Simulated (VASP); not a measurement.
Here is a VASP 6.6.1 calculation.

INCAR

```
SYSTEM = AlGa2As3
PREC = Accurate
ENCUT = 500
EDIFF = 1E-6
ISMEAR = 0
SIGMA = 0.01
LREAL = .FALSE.
LASPH = .TRUE.
NELM = 120
ALGO = Normal
ISIF = 2
LWAVE = .FALSE.
LCHARG = .FALSE.
GGA = PE
NBANDS = 31
GGA_COMPAT = .FALSE.
```

Contents of KPOINTS:

```
regular mesh
0
G
  12 12 4
  0 0 0
```

POSCAR

```
AlGa2As3
1.0
    4.0591382169      0.0000000000      0.0000000000
   -2.0295691085      3.5153168133      0.0000000000
    0.0000000000      0.0000000000      9.9399130650
Al Ga As
1 2 3
Direct
    0.3333333333      0.6666666667      0.6671670099
    0.0000000000      0.0000000000      0.9997799496
    0.6666666667      0.3333333333      0.3332872994
    0.6666666667      0.3333333333      0.0833483305
    0.3333333333      0.6666666667      0.4173956313
    0.0000000000      0.0000000000      0.7490207794
```

Potentials or basis: VASP PAW PBE potentials, release 64 (Al, Ga_d, As).

Run with:

```bash
$ cat potpaw_PBE.64/Al/POTCAR potpaw_PBE.64/Ga_d/POTCAR potpaw_PBE.64/As/POTCAR > POTCAR
$ mpirun -np 1 vasp_std > vasp.out
```

(1) Predict the pressure.

(2) What does it give for the band gap on the k mesh?

(3) Estimate the largest force.

## Answers

(1) 0.2 GPa.

(2) 0.53 eV.

(3) 0.003 eV/Å.

Caveat: semilocal functionals underestimate gaps, and a narrow one can read as zero.

The PBE single point behind this (6 atoms in its input) took 4.4 min of wall time on one MPI rank of virtual AMD Turin. The host was shared, so the time is rough.
